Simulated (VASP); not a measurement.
CdSnF5, 7 atoms in the cell. The typed cell holds 7 atoms: a = 5.344 Å, b = 5.253 Å, c = 5.726 Å, α = 118.63°, β = 90.10°, γ = 119.22°. 

- Program: VASP 6.6.1
- Task: single point
- Functional: PBE
- Potentials or basis: VASP PAW PBE potentials, release 64 (F, Cd, Sn_d)
- Cutoff: 520 eV
- k mesh: 3 × 4 × 3
- Occupations: fermi-dirac, width 0.1 eV
- Spin: no spin polarisation
- Dipole correction: no
- Further INCAR settings: ALGO = Normal; EDIFF = 1e-06; NBANDS = 40

Potentials or basis: VASP PAW PBE potentials, release 64 (F, Cd, Sn_d).

The run is started by

```sh
$ cat potpaw_PBE.64/F/POTCAR potpaw_PBE.64/Cd/POTCAR potpaw_PBE.64/Sn_d/POTCAR > POTCAR
$ mpirun -np 1 vasp_std > vasp.out
```

Hardware: 1 thread of Intel Xeon 8259CL, with other jobs on the host.

Q: How long does it take, and how much memory?

A: It took 2.2 min on 1 thread of Intel Xeon 8259CL, with other jobs on the host, peak memory 0.31 GiB. Counts: scf iterations 16, k points 19.
